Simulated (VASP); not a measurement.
# ZrN2 (I4_1/amd) in VASP: single point with r2SCAN

Aim: the single point of ZrN2 with r2SCAN.

Program: VASP 6.6.1. These are calculated values, not measurements. Logs are shortened: lines on timing, memory, paths and dates and some standing lists are left out, and cuts for length are marked.

**1. The cell of the first run**

It takes space group I4_1/amd (No. 141, tetragonal). Conventional cell: a = 4.187 Å, b = 4.187 Å, c = 10.513 Å, α = 90.00°, β = 90.00°, γ = 90.00°. Within 2.8 Å of Zr (site symmetry -4m2) lie 6 N at 2.13 to 2.22 Å. N (site symmetry 2mm) has 3 Zr at 2.13 to 2.22 Å and 2 N at 2.77 Å within 2.8 Å.

**2. Single point, r2SCAN**

POSCAR reads:

```
ZrN2
1.0
   -2.0936842556      2.0936842556      5.2563275531
    2.0936842556     -2.0936842556      5.2563275531
    2.0936842556      2.0936842556     -5.2563275531
Zr N
2 4
Direct
    0.0000000000      0.0000000000      0.0000000000
    0.7500000000      0.2500000000      0.5000000000
    0.7888406416      0.7888406416      0.0000000000
    0.2111593584      0.2111593584      0.0000000000
    0.9611593584      0.4611593584      0.5000000000
    0.5388406416      0.0388406416      0.5000000000
```

INCAR.step1 reads:

```
  PREC = Accurate
  ENCUT = 520
  ISMEAR = 0
  SIGMA = 0.1
  LREAL = False
  LASPH = True
  NELM = 60
  NBANDS = 31
  GGA = PE
  ALGO = Normal
  EDIFF = 1E-4
  LWAVE = True
  LCHARG = False
```

INCAR.step2 reads:

```
  PREC = Accurate
  ENCUT = 520
  EDIFF = 1E-7
  ISMEAR = 0
  SIGMA = 0.1
  LREAL = False
  LASPH = True
  NELM = 60
  ALGO = Normal
  ISIF = 2
  LWAVE = False
  LCHARG = False
  METAGGA = R2SCAN
  LMIXTAU = True
  NBANDS = 31
  ISTART = 1
```

KPOINTS reads:

```
regular mesh
0
Gamma
  12 12 12
```

Potentials or basis: VASP PAW PBE potentials, release 64 (Zr_sv, N).

Launch:

```bash
> cat potpaw_PBE.64/Zr_sv/POTCAR potpaw_PBE.64/N/POTCAR > POTCAR
> cp INCAR.step1 INCAR
> mpirun -np 1 vasp_std > vasp.out
> cp INCAR.step2 INCAR
> mpirun -np 1 vasp_std > vasp.out
```

OUTCAR:

```text
PREC = Accurate
   ENCUT = 520
   EDIFF = 1E-7
   ISMEAR = 0
   LREAL = False
   LASPH = True
   NELM = 60
   ISIF = 2
   METAGGA = R2SCAN
   ISTART = 1

 ion  position               nearest neighbor table
   1  0.000  0.000  0.000-   6 2.13   5 2.13   6 2.13   5 2.13   4 2.22   3 2.22   2 3.36   2 3.36
                             2 3.36   2 3.36
   2  0.750  0.250  0.500-   3 2.13   4 2.13   3 2.13   4 2.13   5 2.22   6 2.22   1 3.36   1 3.36
                             1 3.36   1 3.36
   3  0.789  0.789  0.000-   2 2.13   2 2.13   1 2.22
   4  0.211  0.211  0.000-   2 2.13   2 2.13   1 2.22
   5  0.961  0.461  0.500-   1 2.13   1 2.13   2 2.22
   6  0.539  0.039  0.500-   1 2.13   1 2.13   2 2.22

  LATTYP: Found a body centered tetragonal cell.
 ALAT       =     4.1873685112
 C/A-ratio  =     2.5105636340

  Lattice vectors:

 A1 = (  -2.0936842556,   2.0936842556,   5.2563275531)
 A2 = (   2.0936842556,  -2.0936842556,   5.2563275531)
 A3 = (   2.0936842556,   2.0936842556,  -5.2563275531)

Analysis of symmetry for initial positions (statically):
=====================================================================
 Subroutine PRICEL returns:
 Original cell was already a primitive cell.

 Routine SETGRP: Setting up the symmetry group for a
 body centered tetragonal supercell.

 Subroutine GETGRP returns: Found 16 space group operations
 (whereof  8 operations were pure point group operations)
 out of a pool of 16 trial point group operations.

The static configuration has the point symmetry D_2d.
 The point group associated with its full space group is D_4h.

Analysis of symmetry for dynamics (positions and initial velocities):
=====================================================================
 Subroutine PRICEL returns:
 Original cell was already a primitive cell.

 Routine SETGRP: Setting up the symmetry group for a
 body centered tetragonal supercell.

 Subroutine GETGRP returns: Found 16 space group operations
 (whereof  8 operations were pure point group operations)
 out of a pool of 16 trial point group operations.

The dynamic configuration has the point symmetry D_2d.
 The point group associated with its full space group is D_4h.

 Subroutine INISYM returns: Found 16 space group operations
 (whereof  8 operations are pure point group operations),
 and found     1 'primitive' translations

[... 105 lines left out ...]
   NSW    =      0    number of steps for IOM
   IBRION =     -1    ionic relax: 0-MD 1-quasi-New 2-CG
   NFREE  =      0    steps in history (QN), initial steepest desc. (CG)
   ISIF   =      2    stress and relaxation
   ISYM   =      2    0-nonsym 1-usesym 2-fastsym
   POTIM  = 0.5000    time-step for ionic-motion
   TEBEG  =    0.0;   TEEND  =   0.0 temperature during run
   PSTRESS=    0.0 pullay stress
   NELECT =      44.0000    total number of electrons
   NUPDOWN=      -1.0000    fix difference up-down
   EMIN   =  10.00;   EMAX   =-10.00  energy-range for DOS
   EFERMI =   0.00;   METHOD = LEGACY
   ISMEAR =     0;   SIGMA  =   0.10  broadening in eV -4-tet -1-fermi 0-gaus
   EFERMI_NEDOS =   21; number of points for ismear=-14 and -15
   IALGO  =     38    algorithm
   IMIX   =      4    mixing-type and parameters
     AMIX     =   0.40;   BMIX     =  1.00
     AMIX_MAG =   1.60;   BMIX_MAG =  1.00
  volume/ion in A,a.u.               =      15.36       103.66
  Fermi-wavevector in a.u.,A,eV,Ry     =   1.279492  2.417889 22.274083  1.637099
  Thomas-Fermi vector in A             =   2.411974
   LORBIT       =      0    0 simple, 1 ext, 2 COOP (PROOUT), +10 PAW based schemes
   METAGGA = R2SCAN    functional components
   LHFCALC =     F    Hartree Fock is set to
   AEXX    =    0.0000 exact exchange contribution
   IVDW    =     0    specifies the selected vdW correction
   LEPSILON=     F    determine dielectric tensor
   LRPA    =     F    only Hartree local field effects (RPA)
 non-spin polarized calculation
 Gauss-broadening in eV      SIGMA  =   0.10
  energy-cutoff  :      520.00
  volume of cell :       92.16
 maximum number of plane-waves:      2506
 NGX is ok and might be reduce to    48
   NGX = 23   NGY = 23   NGZ = 23

 number of electron      44.0000001 magnetization

 Free energy of the ion-electron system (eV)
  ---------------------------------------------------
  ext. energy  EPLUGINS =         0.00000000
  ---------------------------------------------------
  free energy    TOTEN  =       -83.11054504 eV

  energy without entropy =      -83.08124125  energy(sigma->0) =      -83.09589314

 E-fermi :   3.3313     XC(G=0): -10.6304

 val. band max:        3.3290687804   @ k =   0.0000   0.0000   0.0000
 cond. band min:       3.3323765904   @ k =  -0.3333  -0.4167   0.1667
 fundamental gap:      0.0033078099
 Fermi energy:         3.3312603589

 k-point     1 :       0.0000    0.0000    0.0000
  band No.  band energies     occupation
      1     -45.5301      2.00000
      2     -45.4575      2.00000
      3     -23.3118      2.00000
      4     -23.0016      2.00000
      5     -23.0016      2.00000
      6     -22.8917      2.00000
[... 805 lines left out ...]
     30      10.1345      0.00000
     31      12.0837      0.00000

 [... further k-points ...]

------------------------ aborting loop because EDIFF is reached ----------------------------------------

  FORCE on cell =-STRESS in cart. coord.  units (eV):
  Direction    XX          YY          ZZ          XY          YZ          ZX
  --------------------------------------------------------------------------------------
  -------------------------------------------------------------------------------------
  Total        0.0936863      0.0936863      0.1185617      0.0000000      0.0000000      0.0000000
  in kB        1.6286277      1.6286277      2.0610572      0.0000000      0.0000000      0.0000000
  external PRESSURE =       1.7727709 kB  Pullay stress =       0.0000000 kB

 VOLUME and BASIS-vectors are now :
 -----------------------------------------------------------------------------
  energy-cutoff  :      520.00
  volume of cell :       92.16
      direct lattice vectors                 reciprocal lattice vectors
    -2.093684256  2.093684256  5.256327553     0.000000000  0.238813469  0.095123448
     2.093684256 -2.093684256  5.256327553     0.238813469  0.000000000  0.095123448
     2.093684256  2.093684256 -5.256327553     0.238813469  0.238813469  0.000000000

 POSITION                                       TOTAL-FORCE (eV/Angst)
 -----------------------------------------------------------------------------------
      0.00000      0.00000      0.00000         0.000000      0.000000     -0.000000
     -0.00000      2.09368      2.62816         0.000000      0.000000     -0.000000
      0.00000      0.00000      8.29281        -0.000000      0.000000     -0.009646
      0.00000      0.00000      2.21985        -0.000000      0.000000      0.009646
     -0.00000      2.09368      4.84801         0.000000     -0.000000      0.009646
      0.00000      2.09368      0.40832         0.000000     -0.000000     -0.009646
 -----------------------------------------------------------------------------------
    total drift:                               -0.000000      0.000000      0.000000

  FREE ENERGIE OF THE ION-ELECTRON SYSTEM (eV)
  ---------------------------------------------------
  free  energy   TOTEN  =       -83.1105450355 eV

  energy  without entropy=      -83.0812412462  energy(sigma->0) =      -83.09589314
```

Run time: 26 min. Hardware: 1 thread of Intel Xeon 6975P-C (Granite Rapids), shared host; peak memory 0.6 GiB.

Results:

* Free energy: -83.1105 eV
* Pressure: 0.2 GPa
* Largest force: 0.010 eV/Å
* Band gap on the k mesh: zero (bands 22 and 23 overlap by 0.35 eV)

Forces in eV/Å, atoms in the order of the input:
```
Zr   0.000  0.000  0.000
Zr   0.000  0.000  0.000
N    0.000  0.000 -0.010
N    0.000  0.000  0.010
N    0.000  0.000  0.010
N    0.000  0.000 -0.010
```

Caveat: the PAW data sets were made with another functional, which shifts forces and pressure a little.
